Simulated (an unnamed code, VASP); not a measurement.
# I: VASP beside the unnamed code

```
I
1.0
     0.00000    2.36560    3.90984
     2.19225    0.00000    3.90984
     2.19225    2.36560    0.00000
I
1
Direct
  0.00000 0.00000 0.00000
```

Alike in both runs: task relaxation of cell and atoms; functional RPBE; k mesh 9 × 9 × 9; occupations fermi-dirac, width 0.05 eV; no spin polarisation.

```csv
,VASP,unnamed code
version,VASP 6.6.1,unnamed code
potentials or method,"VASP PAW PBE potentials, release 64 (I), cutoff 600 eV","all-electron LAPW, scalar-relativistic"
```

VASP gave:

- gap on the k mesh at the Fermi level, each at its own relaxed structure (eV): none
- relaxed volume (Å³/atom): 60.46
- relaxed length of the cell vector where the two differ most in proportion (Å): 6.087

Question: What did the unnamed code give for the same quantities?

Answer: gap on the k mesh at the Fermi level, each at its own relaxed structure (eV): none; relaxed volume (Å³/atom): 61.57; relaxed length of the cell vector where the two differ most in proportion (Å): 6.176.

VASP's potentials were made for PBE, not for RPBE. A gap of «none» marks a metal or a gap that the smearing closes. The unnamed code ran all-electron here, and VASP with PAW potentials.

Spin-orbit coupling is off throughout. Noted on VASP's run: the volume moved by over 15 %. Noted on the unnamed code's run: the volume moved by over 15 %.

Cost of the runs:

|  | VASP | unnamed code |
| --- | --- | --- |
| wall time | not given | 113 s |
| run on | 1 core | 1 thread |
| processor | AMD EPYC 9R45 (Zen 5) | Intel Xeon Platinum 8259CL (Skylake/Cascade Lake) |
| launch command | `mpirun -np 1 vasp_std > vasp.out` | `dft run input.yaml --threads 1 --pin off --max-ram 3072MiB --backend cpu --events-out ev --progress --plain --runs-dir out` |

Each run was timed once on a shared host, so it is rough. The unnamed code's time covers its whole relaxation, of 14 steps. The unnamed code was a development build. These times show the scale of the cost.
